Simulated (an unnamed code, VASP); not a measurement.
Two plane-wave programs on TiCo2

The input POSCAR:

```
TiCo2
1.0
    0.0000000000      3.4439978730      3.4439978730
    3.4439978730      0.0000000000      3.4439978730
    3.4439978730      3.4439978730      0.0000000000
Ti Co
2 4
Direct
    0.5000000000      0.5000000000      0.5000000000
    0.7500000000      0.7500000000      0.7500000000
    0.1250000000      0.1250000000      0.1250000000
    0.6250000000      0.1250000000      0.1250000000
    0.1250000000      0.1250000000      0.6250000000
    0.1250000000      0.6250000000      0.1250000000
```

File INCAR.step1:

```
SYSTEM = TiCo2
ALGO = Normal
EDIFF = 1E-4
ENCUT = 520
GGA = PE
ISMEAR = 0
ISPIN = 2
LASPH = .True.
LCHARG = .False.
LMAXMIX = 4
LREAL = .False.
LWAVE = .True.
MAGMOM = -0.71 -0.71 1.69 1.69 1.69 1.69
NBANDS = 43
NELM = 150
PREC = Accurate
SIGMA = 0.1
```

INCAR.step2

```
SYSTEM = TiCo2
ALGO = Normal
EDIFF = 1E-7
ENCUT = 520
ISIF = 2
ISMEAR = 0
ISPIN = 2
ISTART = 1
LASPH = .True.
LCHARG = .False.
LMAXMIX = 4
LMIXTAU = .True.
LORBIT = 11
LREAL = .False.
LWAVE = .False.
MAGMOM = -0.71 -0.71 1.69 1.69 1.69 1.69
METAGGA = R2SCAN
NBANDS = 43
NELM = 150
PREC = Accurate
SIGMA = 0.1
```

KPOINTS

```
k-points
0
Gamma
  10 10 10
  0 0 0
```

Input for the unnamed code:

```yaml
crystal:
  lattice:
    - [0.0, 3.443997873, 3.443997873]
    - [3.443997873, 0.0, 3.443997873]
    - [3.443997873, 3.443997873, 0.0]
  atoms:
    - { symbol: Ti, position: [0.5, 0.5, 0.5], spin: -0.71 }
    - { symbol: Ti, position: [0.75, 0.75, 0.75], spin: -0.71 }
    - { symbol: Co, position: [0.125, 0.125, 0.125], spin: 1.69 }
    - { symbol: Co, position: [0.625, 0.125, 0.125], spin: 1.69 }
    - { symbol: Co, position: [0.125, 0.125, 0.625], spin: 1.69 }
    - { symbol: Co, position: [0.125, 0.625, 0.125], spin: 1.69 }
basis:
  ecutwfc: 500
kpoints:
  mp_grid: { grid: [10, 10, 10] }
hamiltonian:
  xc: r2scan
scf:
  occupations: { method: gaussian, width: 0.1 }
output:
  forces: true
  stress: true
  eigenvalues: true
  populations: true
  write_density: true
  write_potential: true
  elf: true
  volumetric_format: npy
magnetization:
  spin_polarized: true
```

Change from the starting cell: equal strain along all axes, cell held, atoms relaxed: +3.0 %.

Alike in both runs: task single point; functional r2SCAN; k mesh 10 × 10 × 10; occupations gaussian, width 0.1 eV; collinear spin.

```csv
,VASP,unnamed code
version,VASP 6.6.1,unnamed code
potentials or method,"VASP PAW PBE potentials, release 64 (Ti_sv, Co)","scalar-relativistic, plane waves, PAW"
plane-wave cutoff (eV),520,500
valence electrons in the cell,60,92
```

```csv
,VASP,unnamed code,unnamed code less VASP
gap on the k mesh at the Fermi level (eV),none,none,-
pressure (GPa),-12.9,-13.0,-0.11
net moment per atom (μB),0.68,0.69,+0.013
size of the moment on the site where the two differ most (μB),1.64,1.70,+0.058
```

VASP's potentials were made for PBE, not for r2SCAN. Site moments also hang on the region over which each program counts them. A gap of «none» marks a metal or a gap that the smearing closes. VASP's potentials hold 60 valence electrons a cell and the unnamed code's 92, so a difference there can come from the potentials and not from the codes. The unnamed code's warnings: stability check not made.

Run times:

|  | unnamed code | VASP |
| --- | --- | --- |
| wall time | 178 s | not given |
| run on | 1 thread | 1 core |
| processor | Arm Neoverse V1 | virtual AMD Turin |
| launch command | `dft run input.yaml --threads 1 --pin off --max-ram 2560MiB --backend cpu --events-out ev --progress --plain --runs-dir out` | `mpirun -np 1 vasp_std > vasp.out` |

Each run was timed once on a shared host, so it is rough. A run may also have computed things that aren't shown. The unnamed code was a development build. These times show the scale of the cost.
